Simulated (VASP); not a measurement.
AlN, 2 atoms in the cell. It takes space group Fm-3m (No. 225, cubic). Conventional cell: a = 3.956 Å, b = 3.956 Å, c = 3.956 Å, α = 90.00°, β = 90.00°, γ = 90.00°. Within 2.6 Å of Al (site symmetry m-3m) lie 6 N at 1.98 Å. Within 2.6 Å of N (site symmetry m-3m) lie 6 Al at 1.98 Å. 

| Quantity | Value |
| --- | --- |
| Program | VASP 6.6.1 |
| Task | relaxation of cell and atoms |
| Functional | PBEsol |
| Potentials or basis | VASP PAW PBE potentials, release 64 (Al, N) |
| Cutoff | 600 eV |
| k mesh | 16 × 16 × 16 |
| Occupations | gaussian, width 0.02 eV |
| Spin | no spin polarisation |
| Target pressure | 12 GPa |
| Dipole correction | no |
| Further INCAR settings | ALGO = Normal; EDIFF = 1e-07; IBRION = 2; EDIFFG = -0.004; NSW = 70; ISIF = 3 |

Potentials or basis: VASP PAW PBE potentials, release 64 (Al, N).

The run is started by

```bash
$ cat potpaw_PBE.64/Al/POTCAR potpaw_PBE.64/N/POTCAR > POTCAR
$ mpirun -np 1 vasp_std > vasp.out
```

Hardware: 1 thread of Intel Xeon 8259CL, on a shared host.

**Question.** Estimate the wall time of this run.

**Answer.** Wall time 25 s on 1 thread of Intel Xeon 8259CL, with other jobs on the host, peak memory 0.15 GiB. Counts: scf iterations 26, k points 145, ion steps 3.
